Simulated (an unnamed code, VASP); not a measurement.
## Two plane-wave programs on Al12H

INCAR

```
ALGO = Normal
DIPOL = 0.5 0.5 0.310
EDIFF = 1E-7
ENCUT = 520
GGA = PE
IDIPOL = 3
ISIF = 2
ISMEAR = 0
IVDW = 12
LASPH = True
LCHARG = True
LDIPOL = True
LELF = True
LREAL = False
LVACPOTAV = True
LVHAR = True
LWAVE = False
NBANDS = 30
NELM = 80
PREC = Accurate
SIGMA = 0.1
```

Contents of KPOINTS:

```
k-points
0
Gamma
  6 6 1
```

Contents of POSCAR:

```
Al12H
1.0
    5.6314608525      0.0000000000      0.0000000000
   -2.8157304263      4.8769881587      0.0000000000
    0.0000000000      0.0000000000     21.5684292007
Al H
12 1
Direct
    0.3333333333      0.1666666667      0.1854562501
    0.3333333333      0.6666666667      0.1854562501
    0.8333333333      0.1666666667      0.1854562501
    0.8333333333      0.6666666667      0.1854562501
    0.1666666667      0.3333333333      0.2913950739
    0.1666666667      0.8333333333      0.2913950739
    0.6666666667      0.3333333333      0.2913950739
    0.6666666667      0.8333333333      0.2913950739
    0.0000000000      0.0000000000      0.3972671872
    0.0000000000      0.5000000000      0.3972671872
    0.5000000000      0.0000000000      0.3972671872
    0.5000000000      0.5000000000      0.3972671872
    0.0000000000      0.1666666667      0.5363593748
```

Input for the unnamed code:

```yaml
crystal:
  lattice:
    - [5.6314608525, 0.0, 0.0]
    - [-2.8157304263, 4.8769881587, 0.0]
    - [0.0, 0.0, 21.5684292007]
  atoms:
    - { symbol: Al, position: [0.3333333333, 0.1666666667, 0.1854562501] }
    - { symbol: Al, position: [0.3333333333, 0.6666666667, 0.1854562501] }
    - { symbol: Al, position: [0.8333333333, 0.1666666667, 0.1854562501] }
    - { symbol: Al, position: [0.8333333333, 0.6666666667, 0.1854562501] }
    - { symbol: Al, position: [0.1666666667, 0.3333333333, 0.2913950739] }
    - { symbol: Al, position: [0.1666666667, 0.8333333333, 0.2913950739] }
    - { symbol: Al, position: [0.6666666667, 0.3333333333, 0.2913950739] }
    - { symbol: Al, position: [0.6666666667, 0.8333333333, 0.2913950739] }
    - { symbol: Al, position: [0.0, 0.0, 0.3972671872] }
    - { symbol: Al, position: [0.0, 0.5, 0.3972671872] }
    - { symbol: Al, position: [0.5, 0.0, 0.3972671872] }
    - { symbol: Al, position: [0.5, 0.5, 0.3972671872] }
    - { symbol: H, position: [0.0, 0.1666666667, 0.5363593748] }
basis:
  ecutwfc: 420
kpoints:
  mp_grid: { grid: [6, 6, 1] }
hamiltonian:
  xc: pbe
  pseudopotentials: { kind: paw, paw: { folder: soft_1 } }
  dispersion: d3bj
scf:
  occupations: { method: gaussian, width: 0.1 }
output:
  forces: true
  eigenvalues: true
efield:
  axis: 3
  dipole_correction: true
  ramp_width: 0.04
```

Alike in both runs: task single point; functional PBE; dispersion D3(BJ); k mesh 6 × 6 × 1; occupations gaussian, width 0.1 eV; no spin polarisation.

```csv
,VASP,unnamed code
version,VASP 6.6.1,unnamed code
potentials or method,"VASP PAW PBE potentials, release 64 (Al, H)","scalar-relativistic, plane waves, PAW"
plane-wave cutoff (eV),520,420
valence electrons in the cell,37,37
```

```csv
,VASP,unnamed code,unnamed code less VASP
gap on the k mesh at the Fermi level (eV),none,none,-
rms of the force components (eV/Å),0.215,0.215,0.0000
"work function, face that differs most (eV)",3.95,3.95,-0.002
```

Atom by atom the forces differ by 0.000 eV/Å (rms over components). A gap of «none» marks a metal or a gap that the smearing closes.

Cost of the runs:

- unnamed code: 29 s of wall time on 1 thread of an Intel Xeon Platinum 8259CL (Skylake/Cascade Lake), started by `dft run input.yaml --threads 1 --pin off --max-ram 3072MiB --backend cpu --events-out ev --progress --plain --runs-dir out`.

Each run was timed once on a host shared with other jobs, which can slow it. A time includes anything else that the run computed. The unnamed code was a development build. These times show the scale of the cost.
